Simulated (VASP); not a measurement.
# Ni (C2/c) in VASP: single point with PBEsol

Aim: the single point of Ni with PBEsol.

Program: VASP 6.6.1. These are calculated values, not measurements. Logs are shortened: lines on timing, memory, paths and dates and some standing lists are left out, and cuts for length are marked.

## (1) The cell of the first run

The typed cell holds 2 atoms: a = 4.273 Å, b = 4.273 Å, c = 2.448 Å, α = 97.87°, β = 97.87°, γ = 147.45°.

## (2) Single point, PBEsol

Contents of INCAR:

```
PREC     = Accurate       # precision mode
ENCUT    = 520            # plane-wave cutoff, eV
EDIFF    = 1E-6           # SCF threshold, eV
ISMEAR   = -1             # smearing method
SIGMA    = 0.1            # smearing width, eV
LREAL    = F              # projectors in reciprocal space
LASPH    = T              # aspherical terms in the spheres
NELM     = 100            # most SCF steps
ALGO     = Normal         # electronic algorithm
ISIF     = 2              # what is computed and relaxed
LWAVE    = F              # write WAVECAR
LCHARG   = F              # write CHGCAR
GGA      = PS             # functional
NBANDS   = 17             # bands
```

Contents of KPOINTS:

```
Automatic mesh
0
Gamma
  25 25 24
```

Contents of POSCAR:

```
Ni
1.0
   -2.8999258149      2.9003090191      1.1975495662
    2.9003090191     -2.8999258149      1.1975495662
    1.5102018145      1.5102018145     -1.1968477270
Ni
2
Direct
    0.0000237669      0.9999762331      1.0000000000
    0.7499762331      0.2500237669      0.5000000000
```

Potentials or basis: VASP PAW PBE potentials, release 64 (Ni).

Launch:

```sh
cat potpaw_PBE.64/Ni/POTCAR > POTCAR
mpirun -np 1 vasp_std > vasp.out
```

OUTCAR:

```text
PREC = Accurate
   ENCUT = 520
   EDIFF = 1E-6
   ISMEAR = -1
   LREAL = F
   LASPH = T
   NELM = 100
   ISIF = 2
   GGA = PS

 ion  position               nearest neighbor table
   1  0.000  1.000  0.000-   2 2.39   2 2.39   2 2.39   2 2.39   2 2.93   2 2.93   2 2.93   2 2.93

   2  0.750  0.250  0.500-   1 2.39   1 2.39   1 2.39   1 2.39   1 2.93   1 2.93   1 2.93   1 2.93

  LATTYP: Found a base centered monoclinic cell.
 ALAT       =     2.3950991937
 B/A-ratio  =     3.4248146335
 C/A-ratio  =     1.0221859811
 COS(beta)  =    -0.4886636935

  Lattice vectors:

 A1 = (  -2.8999258149,   2.9003090191,   1.1975495662)
 A2 = (   2.9003090191,  -2.8999258149,   1.1975495662)
 A3 = (   1.5102018145,   1.5102018145,  -1.1968477270)

Analysis of symmetry for initial positions (statically):
=====================================================================
 Subroutine PRICEL returns:
 Original cell was already a primitive cell.

 Routine SETGRP: Setting up the symmetry group for a
 base centered monoclinic supercell.

 Subroutine GETGRP returns: Found  4 space group operations
 (whereof  2 operations were pure point group operations)
 out of a pool of  4 trial point group operations.

The static configuration has the point symmetry C_2 .
 The point group associated with its full space group is C_2h.

Analysis of symmetry for dynamics (positions and initial velocities):
=====================================================================
 Subroutine PRICEL returns:
 Original cell was already a primitive cell.

 Routine SETGRP: Setting up the symmetry group for a
 base centered monoclinic supercell.

 Subroutine GETGRP returns: Found  4 space group operations
 (whereof  2 operations were pure point group operations)
 out of a pool of  4 trial point group operations.

The dynamic configuration has the point symmetry C_2 .
 The point group associated with its full space group is C_2h.

 Subroutine INISYM returns: Found  4 space group operations
 (whereof  2 operations are pure point group operations),
 and found     1 'primitive' translations

----------------------------------------------------------------------------------------

                                     Primitive cell

  volume of cell :      20.9826

  direct lattice vectors                    reciprocal lattice vectors
    -2.899925815  2.900309019  1.197549566     0.079219390  0.251626203  0.417466319
     2.900309019 -2.899925815  1.197549566     0.251626203  0.079219390  0.417466319
     1.510201815  1.510201815 -1.196847727     0.331039603  0.331039603 -0.000105929

  length of vectors
     4.272644041  4.272644041  2.448236819     0.493831535  0.493831535  0.468160708

  position of ions in fractional coordinates (direct lattice)
     0.000023767  0.999976233  1.000000000
     0.749976233  0.250023767  0.500000000

  ion indices of the primitive-cell ions
   primitive index   ion index
                 1           1
                 2           2

----------------------------------------------------------------------------------------

 KPOINTS: Automatic mesh

Automatic generation of k-mesh.
 Grid dimensions read from file:
 generate k-points for:   25   25   24

 Generating k-lattice:

  Cartesian coordinates                     Fractional coordinates (reciprocal lattice)
     0.003168776  0.010065048  0.016698653     0.040000000 -0.000000000  0.000000000
     0.010065048  0.003168776  0.016698653    -0.000000000  0.040000000  0.000000000
     0.013793317  0.013793317 -0.000004414    -0.000000000 -0.000000000  0.041666667

  Length of vectors
     0.019753261  0.019753261  0.019506696

  Shift w.r.t. Gamma in fractional coordinates (k-lattice)
     0.000000000  0.000000000  0.000000000

 Subroutine IBZKPT returns following result:
 ===========================================

 Found   3913 irreducible k-points:

 Following reciprocal coordinates:
            Coordinates               Weight
  0.000000  0.000000  0.000000      1.000000
  0.040000 -0.000000  0.000000      4.000000
  0.080000 -0.000000  0.000000      4.000000
  0.120000  0.000000 -0.000000      4.000000
  0.160000 -0.000000  0.000000      4.000000
  0.200000 -0.000000 -0.000000      4.000000
[... 16 lines left out ...]
  0.400000  0.040000 -0.000000      4.000000
  0.440000  0.040000 -0.000000      4.000000
 [... further k-points ...]
   k-points           NKPTS =   3913   k-points in BZ     NKDIM =   3913   number of bands    NBANDS=     17
   number of dos      NEDOS =    301   number of ions     NIONS =      2
   total plane-waves  NPLWV =  18432
   dimension x,y,z NGX =    32 NGY =   32 NGZ =   18
   dimension x,y,z NGXF=    64 NGYF=   64 NGZF=   36
   ions per type =               2
   NGX,Y,Z   is equivalent  to a cutoff of  12.45, 12.45, 12.22 a.u.
   NGXF,Y,Z  is equivalent  to a cutoff of  24.90, 24.90, 24.45 a.u.
 SYSTEM =  unknown system
   PREC   = accura    normal or accurate (medium, high low for compatibility)
   ISTART =      0    job   : 0-new  1-cont  2-samecut
   ICHARG =      2    charge: 1-file 2-atom 10-const
   ISPIN  =      1    spin polarized calculation?
   LNONCOLLINEAR =      F non collinear calculations
   LSORBIT =      F    spin-orbit coupling
   LASPH  =      T    aspherical Exc in radial PAW
   ENCUT  =  520.0 eV  38.22 Ry    6.18 a.u.   7.94  7.94  4.55*2*pi/ulx,y,z
   NELM   =    100;   NELMIN=  2; NELMDL= -5     # of ELM steps
   EDIFF  = 0.1E-05   stopping-criterion for ELM
   LREAL  =      F    real-space projection
   EDIFFG = 0.1E-04   stopping-criterion for IOM
   NSW    =      0    number of steps for IOM
   IBRION =     -1    ionic relax: 0-MD 1-quasi-New 2-CG
   NFREE  =      0    steps in history (QN), initial steepest desc. (CG)
   ISIF   =      2    stress and relaxation
   ISYM   =      2    0-nonsym 1-usesym 2-fastsym
   POTIM  = 0.5000    time-step for ionic-motion
   TEBEG  =    0.0;   TEEND  =   0.0 temperature during run
   PSTRESS=    0.0 pullay stress
   NELECT =      20.0000    total number of electrons
   NUPDOWN=      -1.0000    fix difference up-down
   EMIN   =  10.00;   EMAX   =-10.00  energy-range for DOS
   EFERMI =   0.00;   METHOD = LEGACY
   ISMEAR =    -1;   SIGMA  =   0.10  broadening in eV -4-tet -1-fermi 0-gaus
   EFERMI_NEDOS =   21; number of points for ismear=-14 and -15
   IALGO  =     38    algorithm
   IMIX   =      4    mixing-type and parameters
     AMIX     =   0.40;   BMIX     =  1.00
     AMIX_MAG =   1.60;   BMIX_MAG =  1.00
  volume/ion in A,a.u.               =      10.49        70.80
  Fermi-wavevector in a.u.,A,eV,Ry     =   1.611134  3.044603 35.317381  2.595754
  Thomas-Fermi vector in A             =   2.706573
   LORBIT       =      0    0 simple, 1 ext, 2 COOP (PROOUT), +10 PAW based schemes
   GGA     = PS    functional components
   LHFCALC =     F    Hartree Fock is set to
   AEXX    =    0.0000 exact exchange contribution
   IVDW    =     0    specifies the selected vdW correction
   LEPSILON=     F    determine dielectric tensor
   LRPA    =     F    only Hartree local field effects (RPA)
 non-spin polarized calculation
  energy-cutoff  :      520.00
  volume of cell :       20.98
 maximum number of plane-waves:       581
   NGX = 15   NGY = 15   NGZ =  9

 number of electron      20.0000012 magnetization

 Free energy of the ion-electron system (eV)
  ---------------------------------------------------
  ext. energy  EPLUGINS =         0.00000000
  ---------------------------------------------------
  free energy    TOTEN  =       -12.10394871 eV

  energy without entropy =      -11.93945307  energy(sigma->0) =      -12.02170089

 E-fermi :   9.5663     XC(G=0): -13.6434

 val. band max:        9.5660092074   @ k =   0.4400   0.3600   0.5000
 cond. band min:       9.5663677412   @ k =  -0.4400  -0.4800   0.3750
 fundamental gap:      0.0003585339
 Fermi energy:         9.5662551061

 k-point     1 :       0.0000    0.0000    0.0000
  band No.  band energies     occupation
      1       0.4011      2.00000
      2       4.8846      2.00000
      3       7.1336      2.00000
      4       7.4735      2.00000
      5       7.9067      2.00000
      6       7.9237      2.00000
[... 9 lines left out ...]
     16      35.2415      0.00000
     17      36.8221      0.00000

 k-point     2 :       0.0400   -0.0000    0.0000
  band No.  band energies     occupation
      1       0.4645      2.00000
      2       4.9225      2.00000
      3       7.1472      2.00000
      4       7.4900      2.00000
      5       7.8913      2.00000
      6       7.9092      2.00000
[... 9 lines left out ...]
     16      34.6425      0.00000
     17      35.9774      0.00000

 k-point     3 :       0.0800   -0.0000    0.0000
  band No.  band energies     occupation
      1       0.6533      2.00000
      2       5.0328      2.00000
      3       7.1813      2.00000
      4       7.5242      2.00000
      5       7.8292      2.00000
      6       7.8838      2.00000
[... 9 lines left out ...]
     16      33.7650      0.00000
     17      34.9836      0.00000

 k-point     4 :       0.1200    0.0000   -0.0000
  band No.  band energies     occupation
      1       0.9633      2.00000
      2       5.2041      2.00000
      3       7.1891      2.00000
      4       7.5239      2.00000
      5       7.5507      2.00000
      6       7.7477      2.00000
[... 9 lines left out ...]
     16      32.3569      0.00000
     17      34.4609      0.00000
[... 343 lines left out ...]
      1       4.7275      2.00000
      2       5.5757      2.00000
      3       5.8591      2.00000
      4       6.9907      2.00000
      5       7.5448      2.00000
      6       8.0617      2.00000
[... 9 lines left out ...]
     16      26.7719      0.00000
     17      29.9298      0.00000

 k-point    23 :       0.4000    0.0400   -0.0000
  band No.  band energies     occupation
      1       4.9694      2.00000
      2       5.4954      2.00000
      3       5.8116      2.00000
      4       6.9455      2.00000
      5       7.7761      2.00000
      6       8.0473      2.00000
[... 9 lines left out ...]
     16      26.4540      0.00000
     17      29.3720      0.00000

 k-point    24 :       0.4400    0.0400   -0.0000
  band No.  band energies     occupation
      1       5.0835      2.00000
      2       5.4338      2.00000
      3       5.7962      2.00000
      4       6.9138      2.00000
      5       7.9161      2.00000
      6       8.0923      2.00000
[... 9 lines left out ...]
     16      26.2975      0.00000
     17      28.5157      0.00000

 [... further k-points ...]

------------------------ aborting loop because EDIFF is reached ----------------------------------------

  FORCE on cell =-STRESS in cart. coord.  units (eV):
  Direction    XX          YY          ZZ          XY          YZ          ZX
  --------------------------------------------------------------------------------------
  -------------------------------------------------------------------------------------
  Total       -0.0017082     -0.0017082      0.0072292      0.0133050     -0.0042262     -0.0042262
  in kB       -0.1304357     -0.1304357      0.5520057      1.0159349     -0.3227040     -0.3227050
  external PRESSURE =       0.0970448 kB  Pullay stress =       0.0000000 kB

 VOLUME and BASIS-vectors are now :
 -----------------------------------------------------------------------------
  energy-cutoff  :      520.00
  volume of cell :       20.98
      direct lattice vectors                 reciprocal lattice vectors
    -2.899925815  2.900309019  1.197549566     0.079219390  0.251626203  0.417466319
     2.900309019 -2.899925815  1.197549566     0.251626203  0.079219390  0.417466319
     1.510201815  1.510201815 -1.196847727     0.331039603  0.331039603 -0.000105929

 POSITION                                       TOTAL-FORCE (eV/Angst)
 -----------------------------------------------------------------------------------
      2.90017     -2.89979      1.19755         0.001667     -0.001667     -0.000000
     -0.69463      2.20521      0.59913        -0.001667      0.001667      0.000000
 -----------------------------------------------------------------------------------
    total drift:                                0.000000     -0.000000      0.000000

  FREE ENERGIE OF THE ION-ELECTRON SYSTEM (eV)
  ---------------------------------------------------
  free  energy   TOTEN  =       -12.1039487075 eV

  energy  without entropy=      -11.9394530745  energy(sigma->0) =      -12.02170089
```

It took 23 min on 1 thread of Oxide Virtual Turin-like, shared host; peak memory 1.1 GiB.

Results:

```
Free energy            : -12.1039 eV
Pressure               : 0.0 GPa
Band gap on the k mesh : zero (bands 10 and 11 overlap by 0.78 eV)
```

Forces on the atoms (eV/Å):
```
Ni   0.002 -0.002  0.000
Ni  -0.002  0.002  0.000
```

Stress tensor (GPa, compression positive):
```
-0.01  0.10 -0.03
 0.10 -0.01 -0.03
-0.03 -0.03  0.06
```

Levels at points of the mesh, in eV from the Fermi level:
```
           k point  band 8  band 9  band 10  band 11  band 12  band 13
(0.00, 0.00, 0.00)   -1.39   -0.59    -0.58    -0.55    -0.01     5.85
(0.00, 0.00, 0.50)   -0.57    0.06     0.06     2.42     2.42    11.06
```

Caveat: the PAW data sets were made with another functional, which shifts forces and pressure a little; the run has no spin polarisation.
